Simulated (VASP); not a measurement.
A run of VASP 6.6.1 is set up as follows.

The input INCAR:

```
  ALGO = Normal
  EDIFF = 1E-6
  ENCUT = 500
  GGA = PE
  GGA_COMPAT = F
  ISIF = 2
  ISMEAR = 0
  LASPH = T
  LCHARG = F
  LDAU = T
  LDAUJ = 0 0
  LDAUL = 2 -1
  LDAUPRINT = 1
  LDAUTYPE = 2
  LDAUU = 2 0
  LMAXMIX = 4
  LREAL = F
  LWAVE = F
  NBANDS = 18
  NELM = 200
  PREC = Accurate
  SIGMA = 0.05
```

File KPOINTS:

```
k-points
0
Gamma
  8 8 8
```

File POSCAR:

```
ScTe2
1.0
    0.0000000000      3.5627719815      3.5627719815
    3.5627719815      0.0000000000      3.5627719815
    3.5627719815      3.5627719815      0.0000000000
Sc Te
1 2
Direct
    0.0000000000      0.0000000000      0.0000000000
    0.2500000000      0.2500000000      0.2500000000
    0.7500000000      0.7500000000      0.7500000000
```

Potentials or basis: VASP PAW PBE potentials, release 64 (Sc_sv, Te).

Launch:

```sh
$ cat potpaw_PBE.64/Sc_sv/POTCAR potpaw_PBE.64/Te/POTCAR > POTCAR
$ mpirun -np 1 vasp_std > vasp.out
```

Task: What does it give for the pressure?

Result: 1.1 GPa.

Task: Estimate the band gap on the k mesh.

Result: Zero (an odd number of electrons rules out a gap without spin polarisation).

Eigenvalues of the final occupation matrices:
```csv
site,spin,trace,eigenvalues
site 1 d,1,0.45,0.02 0.02 0.14 0.14 0.14
site 1 d,2,0.45,0.02 0.02 0.14 0.14 0.14
```

Caveat: spin-orbit coupling is left out, which moves the levels of the heavy elements; an odd number of electrons without spin polarisation forces a metal; a magnetic or distorted state may lie lower; U without spin polarisation on a metal has little footing; the U is typed as a test and isn't derived for this compound.

Timing: the PBE+U single point behind this (3 atoms in its input) took 55 s of wall time on one MPI rank of Intel Xeon (Emerald Rapids). The host was shared with other jobs.
